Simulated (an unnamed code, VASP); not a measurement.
**Two plane-wave programs on TeAs2**

```
CELL_PARAMETERS angstrom
-3.55645 3.55645 2.94052
3.55645 -3.55645 2.94052
3.55645 3.55645 -2.94052
ATOMIC_POSITIONS crystal
Te 0.75000 0.25000 0.50000
Te 0.00000 0.00000 0.00000
As 0.37500 0.62500 0.25000
As 0.37500 0.12500 0.75000
As 0.37500 0.62500 0.75000
As 0.87500 0.62500 0.25000
```

Alike in both runs: task single point; functional PBE; k mesh 10 × 10 × 10; occupations gaussian, width 0.1 eV; no spin polarisation.

```csv
,VASP,unnamed code
version,VASP 6.6.1,unnamed code
potentials or method,"VASP PAW PBE potentials, release 64 (Te, As)","scalar-relativistic, plane waves, PAW"
plane-wave cutoff (eV),520,420
valence electrons in the cell,32,92
```

|  | VASP | unnamed code | unnamed code less VASP |
| --- | --- | --- | --- |
| gap on the k mesh at the Fermi level (eV) | none | none | - |
| pressure (GPa) | -0.7 | -0.7 | -0.02 |
| traceless stress, the component that is largest in VASP (GPa) | -0.79 | -0.81 | -0.021 |

A gap of «none» marks a metal or a gap that the smearing closes. With one functional, cell and mesh, what is left measures potentials, basis and numerics. VASP's potentials hold 32 valence electrons a cell and the unnamed code's 92, so a difference there can come from the potentials and not from the codes.

Neither program's run includes spin-orbit coupling.

How long it took:

|  | VASP | unnamed code |
| --- | --- | --- |
| wall time | not given | 14 s |
| run on | 1 core | 1 thread |
| processor | Intel Xeon 6975P-C (Granite Rapids) | AMD EPYC 9R45 (Zen 5) |
| launch command | `mpirun -np 1 vasp_std > vasp.out` | `dft run input.yaml --threads 1 --pin off --max-ram 2560MiB --backend cpu --events-out ev --progress --plain --runs-dir out` |

Each run was timed once on a shared host, so it is rough. A time includes anything else that the run computed. The unnamed code was a development build.
